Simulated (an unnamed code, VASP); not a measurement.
**MgSe in VASP and in the unnamed code**

```
Mg Se
1.0
     0.01821    2.94689    2.92498
     2.94689    0.01821    2.92498
     2.96510    2.96510    0.00000
Mg Se
1 1
Cartesian
  0.0000 0.0000 0.0072
  1.4825 1.4825 1.4553
```

Change from the starting cell: strained cell.

Alike in both runs: functional LDA; k mesh 6 × 6 × 6; occupations gaussian, width 0.02 eV; no spin polarisation.

The unnamed code relaxed the structure, and its values are those at the end. VASP's run is a single point on that final structure, the one shown.

|  | VASP | unnamed code |
| --- | --- | --- |
| version | VASP 6.6.1 | unnamed code |
| potentials or method | VASP PAW LDA potentials, release 64 (Mg, Se), cutoff 600 eV | scalar-relativistic, plane waves, PAW |
| valence electrons in the cell | 8 | 26 |

The unnamed code gave:

| Item | Value |
| --- | --- |
| gap on the k mesh at the Fermi level (eV) | 2.50 |
| least direct gap on the mesh (eV) | 2.50 |
| pressure (GPa) | -0.2 |

What did VASP give for the same quantities?

gap on the k mesh at the Fermi level (eV): 2.51; least direct gap on the mesh (eV): 2.51; pressure (GPa): -0.3.

LDA's correlation is that of Perdew and Zunger in VASP and of Perdew and Wang (1992) in the unnamed code. VASP's potentials hold 8 valence electrons a cell and the unnamed code's 26, so a difference there can come from the potentials and not from the codes. The unnamed code's warnings: stress scf threshold loose.

Cost of the runs:

- unnamed code: 3.7 s of wall time on 4 threads of an Arm Neoverse N1, started by `dft run input.yaml --threads 4 --pin off --max-ram 8192MiB --backend cpu --events-out ev --progress --plain --runs-dir out`.

Each run was timed once on a host shared with other jobs, which can slow it. The unnamed code's time covers its whole relaxation, of 2 steps. The unnamed code was a development build. These times show the scale of the cost.
